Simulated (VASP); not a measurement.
Here is a VASP 6.6.1 calculation.

File INCAR:

```
SYSTEM = CdSe
ALGO = Normal ; EDIFF = 1E-6
ENCUT = 500 ; GGA = PS
GGA_COMPAT = .False. ; ISIF = 2
ISMEAR = 0 ; LASPH = .True.
LCHARG = .False. ; LREAL = .False.
LWAVE = .False. ; NBANDS = 26
NELM = 120 ; PREC = Accurate
SIGMA = 0.02
```

File KPOINTS:

```
k-points
0
Gamma
  6 6 4
  0 0 0
```

Contents of POSCAR:

```
CdSe
1.0
    4.3837171076      0.0000000000      0.0000000000
   -2.1918585538      3.7964103782      0.0000000000
    0.0000000000      0.0000000000      7.1461715220
Cd Se
2 2
Direct
    0.3333333333      0.6666666667      0.0045109626
    0.6666666667      0.3333333333      0.5045109626
    0.3333333333      0.6666666667      0.3804890374
    0.6666666667      0.3333333333      0.8804890374
```

Potentials or basis: VASP PAW PBE potentials, release 64 (Cd, Se).

Command:

```console
$ cat potpaw_PBE.64/Cd/POTCAR potpaw_PBE.64/Se/POTCAR > POTCAR
$ mpirun -np 1 vasp_std > vasp.out
```

**Question.** Predict the band gap on the k mesh.

**Answer.** 0.42 eV.

**Question.** Predict the pressure.

**Answer.** -2.3 GPa.

Forces on the atoms (eV/Å):
```
Cd   0.000  0.000 -0.002
Cd   0.000  0.000 -0.002
Se   0.000  0.000  0.002
Se   0.000  0.000  0.002
```

Caveat: semilocal functionals underestimate gaps, and a narrow one can read as zero; the PAW data sets were made with another functional, which shifts forces and pressure a little. A hybrid or GW would open this gap; PBEsol tends to underestimate it.

The PBEsol single point behind this (4 atoms in its input) took 48 s of wall time on one MPI rank of Intel Xeon 8481C. The host was shared, so the time is rough.
